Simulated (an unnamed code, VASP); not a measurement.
## Two plane-wave programs on Hf5Te

```
Hf Te
1.0
     6.80389    0.00000    0.00000
     0.00000    6.80389    0.00000
     0.00000    0.00000    3.39767
Hf Te
5 1
Direct
  0.74549 0.74549 0.50000
  0.25451 0.25451 0.50000
  0.25451 0.74549 0.50000
  0.74549 0.25451 0.50000
  0.50000 0.50000 0.00000
  0.00000 0.00000 0.00000
```

Alike in both runs: functional PBE; k mesh 4 × 4 × 4; occupations gaussian, width 0.1 eV; no spin polarisation.

The unnamed code relaxed the structure, and its values are those at the end. VASP's run is a single point on that final structure, the one shown.

|  | VASP | unnamed code |
| --- | --- | --- |
| version | VASP 6.6.1 | unnamed code |
| potentials or method | VASP PAW PBE potentials, release 64 (Hf_pv, Te) | scalar-relativistic, plane waves, PAW |
| plane-wave cutoff (eV) | 520 | 420 |
| valence electrons in the cell | 56 | 146 |

VASP gave:

- gap on the k mesh at the Fermi level (eV): none
- pressure (GPa): -0.3
- rms of the force components (eV/Å): 0.005

Problem. Which values does the unnamed code return?

Solution. gap on the k mesh at the Fermi level (eV): none; pressure (GPa): 0.0; rms of the force components (eV/Å): 0.000.

A gap of «none» marks a metal or a gap that the smearing closes. With one functional, cell and mesh, what is left measures potentials, basis and numerics. VASP's potentials hold 56 valence electrons a cell and the unnamed code's 146, so a difference there can come from the potentials and not from the codes.

The k mesh is coarse, so the values compare programs but aren't converged. Neither program's run includes spin-orbit coupling.

Cost of the runs:

- unnamed code: 8.1 min of wall time on 1 thread of an Intel Xeon at 2.7 GHz, started by `dft run input.yaml --threads 1 --pin off --max-ram 2560MiB --backend cpu --events-out ev --progress --plain --runs-dir out`.

Each time is that of a single run on a host shared with other jobs, which can slow it. The unnamed code's time covers its whole relaxation, of 18 steps. The unnamed code was a development build.
